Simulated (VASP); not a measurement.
# Cs2AgBiBr6 (Fm-3m) in VASP: single point with PBE

Aim: the single point of Cs2AgBiBr6 with PBE.

All numbers are computed with VASP 6.6.1; they aren't measurements. Logs are shortened: lines on timing, memory, paths and dates and some standing lists are left out, and cuts for length are marked.

**1. The cell of the first run**

It takes space group Fm-3m (No. 225, cubic). Conventional cell: a = 11.232 Å, b = 11.232 Å, c = 11.232 Å, α = 90.00°, β = 90.00°, γ = 90.00°. Cs (site symmetry -43m) has 12 Br at 3.97 Å and 4 Ag at 4.86 Å and 4 Bi at 4.86 Å within 5.2 Å. Within 3.7 Å of Ag (site symmetry m-3m) lie 6 Br at 2.80 Å. Bi (site symmetry m-3m) has 6 Br at 2.81 Å within 3.7 Å. Within 3.7 Å of Br (site symmetry 4mm) lie 1 Ag at 2.80 Å and 1 Bi at 2.81 Å.

**2. Single point, PBE**

INCAR reads:

```
  PREC = Accurate
  ENCUT = 520
  EDIFF = 1E-6
  ISMEAR = 0
  SIGMA = 0.01
  LREAL = F
  LASPH = T
  NELM = 80
  ALGO = Normal
  ISIF = 2
  LWAVE = F
  LCHARG = F
  GGA = PE
  NBANDS = 54
```

KPOINTS reads:

```
Automatic mesh
0
Gamma
  6 6 6
```

POSCAR reads:

```
Cs2AgBiBr6
1.0
    0.0000000000      5.6161000000      5.6161000000
    5.6161000000      0.0000000000      5.6161000000
    5.6161000000      5.6161000000      0.0000000000
Cs Ag Bi Br
2 1 1 6
Direct
    0.2500000000      0.2500000000      0.2500000000
    0.7500000000      0.7500000000      0.7500000000
    0.5000000000      0.5000000000      0.5000000000
    0.0000000000      0.0000000000      0.0000000000
    0.2505500000      0.7494500000      0.2505500000
    0.2505500000      0.7494500000      0.7494500000
    0.7494500000      0.2505500000      0.7494500000
    0.7494500000      0.2505500000      0.2505500000
    0.2505500000      0.2505500000      0.7494500000
    0.7494500000      0.7494500000      0.2505500000
```

Potentials or basis: VASP PAW PBE potentials, release 64 (Cs_sv, Ag, Bi_d, Br).

On the command line:

```sh
$ cat potpaw_PBE.64/Cs_sv/POTCAR potpaw_PBE.64/Ag/POTCAR potpaw_PBE.64/Bi_d/POTCAR potpaw_PBE.64/Br/POTCAR > POTCAR
$ mpirun -np 1 vasp_std > vasp.out
```

OUTCAR:

```text
PREC = Accurate
   ENCUT = 520
   EDIFF = 1E-6
   ISMEAR = 0
   LREAL = F
   LASPH = T
   NELM = 80
   ISIF = 2
   GGA = PE

 ion  position               nearest neighbor table
   1  0.250  0.250  0.250-
   2  0.750  0.750  0.750-
   3  0.500  0.500  0.500-   5 2.80   6 2.80   7 2.80   8 2.80   9 2.80  10 2.80
   4  0.000  0.000  0.000-   5 2.81   6 2.81   7 2.81   8 2.81   9 2.81  10 2.81
   5  0.251  0.749  0.251-   3 2.80   4 2.81
   6  0.251  0.749  0.749-   3 2.80   4 2.81
   7  0.749  0.251  0.749-   3 2.80   4 2.81
   8  0.749  0.251  0.251-   3 2.80   4 2.81
   9  0.251  0.251  0.749-   3 2.80   4 2.81
  10  0.749  0.749  0.251-   3 2.80   4 2.81

  LATTYP: Found a face centered cubic cell.
 ALAT       =    11.2322000000

  Lattice vectors:

 A1 = (   0.0000000000,   5.6161000000,   5.6161000000)
 A2 = (   5.6161000000,   0.0000000000,   5.6161000000)
 A3 = (   5.6161000000,   5.6161000000,   0.0000000000)

Analysis of symmetry for initial positions (statically):
=====================================================================
 Subroutine PRICEL returns:
 Original cell was already a primitive cell.

 Routine SETGRP: Setting up the symmetry group for a
 face centered cubic supercell.

 Subroutine GETGRP returns: Found 48 space group operations
 (whereof 48 operations were pure point group operations)
 out of a pool of 48 trial point group operations.

The static configuration has the point symmetry O_h .

Analysis of symmetry for dynamics (positions and initial velocities):
=====================================================================
 Subroutine PRICEL returns:
 Original cell was already a primitive cell.

 Routine SETGRP: Setting up the symmetry group for a
 face centered cubic supercell.

 Subroutine GETGRP returns: Found 48 space group operations
 (whereof 48 operations were pure point group operations)
 out of a pool of 48 trial point group operations.

The dynamic configuration has the point symmetry O_h .

 Subroutine INISYM returns: Found 48 space group operations
 (whereof 48 operations are pure point group operations),
 and found     1 'primitive' translations

----------------------------------------------------------------------------------------

                                     Primitive cell

  volume of cell :     354.2701
[... 102 lines left out ...]
   ISIF   =      2    stress and relaxation
   ISYM   =      2    0-nonsym 1-usesym 2-fastsym
   POTIM  = 0.5000    time-step for ionic-motion
   TEBEG  =    0.0;   TEEND  =   0.0 temperature during run
   PSTRESS=    0.0 pullay stress
   NELECT =      86.0000    total number of electrons
   NUPDOWN=      -1.0000    fix difference up-down
   EMIN   =  10.00;   EMAX   =-10.00  energy-range for DOS
   EFERMI =   0.00;   METHOD = LEGACY
   ISMEAR =     0;   SIGMA  =   0.01  broadening in eV -4-tet -1-fermi 0-gaus
   EFERMI_NEDOS =   21; number of points for ismear=-14 and -15
   IALGO  =     38    algorithm
   IMIX   =      4    mixing-type and parameters
     AMIX     =   0.40;   BMIX     =  1.00
     AMIX_MAG =   1.60;   BMIX_MAG =  1.00
  volume/ion in A,a.u.               =      35.43       239.07
  Fermi-wavevector in a.u.,A,eV,Ry     =   1.021244  1.929871 14.190049  1.042939
  Thomas-Fermi vector in A             =   2.154858
   LORBIT       =      0    0 simple, 1 ext, 2 COOP (PROOUT), +10 PAW based schemes
   GGA     = PE    functional components
   LHFCALC =     F    Hartree Fock is set to
   AEXX    =    0.0000 exact exchange contribution
   IVDW    =     0    specifies the selected vdW correction
   LEPSILON=     F    determine dielectric tensor
   LRPA    =     F    only Hartree local field effects (RPA)
 non-spin polarized calculation
 Gauss-broadening in eV      SIGMA  =   0.01
  energy-cutoff  :      520.00
  volume of cell :      354.27
 maximum number of plane-waves:      9577
   NGX = 29   NGY = 29   NGZ = 29

 number of electron      86.0000013 magnetization

 Free energy of the ion-electron system (eV)
  ---------------------------------------------------
  ext. energy  EPLUGINS =         0.00000000
  ---------------------------------------------------
  free energy    TOTEN  =       -29.47858211 eV

  energy without entropy =      -29.47858211  energy(sigma->0) =      -29.47858211

 E-fermi :   1.5702     XC(G=0):  -8.1655

 val. band max:        1.4408816643   @ k =   0.5000   0.5000   0.0000
 cond. band min:       2.7098184152   @ k =   0.5000   0.0000   0.0000
 fundamental gap:      1.2689367510
 Fermi energy:         1.5701931051

 k-point     1 :       0.0000    0.0000    0.0000
  band No.  band energies     occupation
      1     -21.6666      2.00000
      2     -21.6666      2.00000
      3     -21.6249      2.00000
      4     -21.6249      2.00000
      5     -21.6249      2.00000
      6     -19.3629      2.00000
[... 901 lines left out ...]
     53       7.5689      0.00000
     54       7.6029      0.00000

------------------------ aborting loop because EDIFF is reached ----------------------------------------

  FORCE on cell =-STRESS in cart. coord.  units (eV):
  Direction    XX          YY          ZZ          XY          YZ          ZX
  --------------------------------------------------------------------------------------
  -------------------------------------------------------------------------------------
  Total        4.1068833      4.1068833      4.1068833      0.0000000      0.0000000      0.0000000
  in kB       18.5732735     18.5732735     18.5732735      0.0000000      0.0000000      0.0000000
  external PRESSURE =      18.5732735 kB  Pullay stress =       0.0000000 kB

 VOLUME and BASIS-vectors are now :
 -----------------------------------------------------------------------------
  energy-cutoff  :      520.00
  volume of cell :      354.27
      direct lattice vectors                 reciprocal lattice vectors
     0.000000000  5.616100000  5.616100000    -0.089029754  0.089029754  0.089029754
     5.616100000  0.000000000  5.616100000     0.089029754 -0.089029754  0.089029754
     5.616100000  5.616100000  0.000000000     0.089029754  0.089029754 -0.089029754

 POSITION                                       TOTAL-FORCE (eV/Angst)
 -----------------------------------------------------------------------------------
      2.80805      2.80805      2.80805        -0.000000     -0.000000     -0.000000
      8.42415      8.42415      8.42415        -0.000000     -0.000000     -0.000000
      5.61610      5.61610      5.61610        -0.000000     -0.000000     -0.000000
      0.00000      0.00000      0.00000        -0.000000     -0.000000     -0.000000
      5.61610      2.81423      5.61610        -0.000000      0.295990     -0.000000
      8.41797      5.61610      5.61610        -0.295990     -0.000000     -0.000000
      5.61610      8.41797      5.61610        -0.000000     -0.295990     -0.000000
      2.81423      5.61610      5.61610         0.295990     -0.000000     -0.000000
      5.61610      5.61610      2.81423        -0.000000     -0.000000      0.295990
      5.61610      5.61610      8.41797        -0.000000     -0.000000     -0.295990
 -----------------------------------------------------------------------------------
    total drift:                                0.000000      0.000000     -0.000000

  FREE ENERGIE OF THE ION-ELECTRON SYSTEM (eV)
  ---------------------------------------------------
  free  energy   TOTEN  =       -29.4785821069 eV

  energy  without entropy=      -29.4785821069  energy(sigma->0) =      -29.47858211
```

Wall time 7.5 min (1 thread of Intel Xeon 8481C, shared host); peak memory 0.7 GiB.

Results:

```yaml
Free_energy: -29.4786 eV
Pressure: 1.9 GPa
Largest_force: 0.296 eV/Å
Band_gap_on_the_k_mesh: 1.27 eV (least direct gap 2.40 eV)
```

Forces on the atoms (eV/Å):
```
Cs   0.000  0.000  0.000
Cs   0.000  0.000  0.000
Ag   0.000  0.000  0.000
Bi   0.000  0.000  0.000
Br   0.000  0.296  0.000
Br  -0.296  0.000  0.000
Br   0.000 -0.296  0.000
Br   0.296  0.000  0.000
Br   0.000  0.000  0.296
Br   0.000  0.000 -0.296
```

Caveat: spin-orbit coupling is left out, which moves the levels of the heavy elements.
